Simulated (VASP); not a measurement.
Input of a VASP 6.6.1 run:

File INCAR:

```
ALGO = Normal
EDIFF = 1E-6
ENCUT = 600
GGA = CA
GGA_COMPAT = F
ISIF = 2
ISMEAR = -1
LASPH = T
LCHARG = T
LELF = T
LREAL = F
LVHAR = T
LWAVE = F
NBANDS = 32
NELM = 120
PREC = Accurate
SIGMA = 0.05
```

KPOINTS

```
k-points
0
Gamma
  6 6 10
```

POSCAR

```
TaO2
1.0
    5.0071460000      0.0000000000      0.0000000000
    0.0000000000      5.0071460000      0.0000000000
    0.0000000000      0.0000000000      2.8761010000
Ta O
2 4
Direct
    0.0000000000      0.0000000000      0.5000000000
    0.5000000000      0.5000000000      0.0000000000
    0.7147240000      0.2852760000      0.5000000000
    0.2852760000      0.7147240000      0.5000000000
    0.2147240000      0.2147240000      0.0000000000
    0.7852760000      0.7852760000      0.0000000000
```

Potentials or basis: VASP PAW LDA potentials, release 64 (Ta_pv, O).

Launch:

```bash
$ cat potpaw_LDA.64/Ta_pv/POTCAR potpaw_LDA.64/O/POTCAR > POTCAR
$ mpirun -np 1 vasp_std > vasp.out
```

Task: What does it give for the pressure?

Result: -13.0 GPa.

Task: What does it give for the largest force?

Result: 0.324 eV/Å.

Task: Estimate the band gap on the k mesh.

Result: Zero (bands 23 and 24 overlap by 2.69 eV).

Forces on the atoms (eV/Å):
```
Ta   0.000  0.000  0.000
Ta   0.000  0.000  0.000
O   -0.229  0.229  0.000
O    0.229 -0.229  0.000
O   -0.229 -0.229  0.000
O    0.229  0.229  0.000
```

Caveat: the cell stands under tension; spin-orbit coupling is left out, which moves the levels of the heavy elements.

Timing: the LDA single point behind this (6 atoms in its input) took 2.1 min (wall time) on one MPI rank of Intel Xeon (Emerald Rapids). The host was shared with other jobs, which can slow a run.
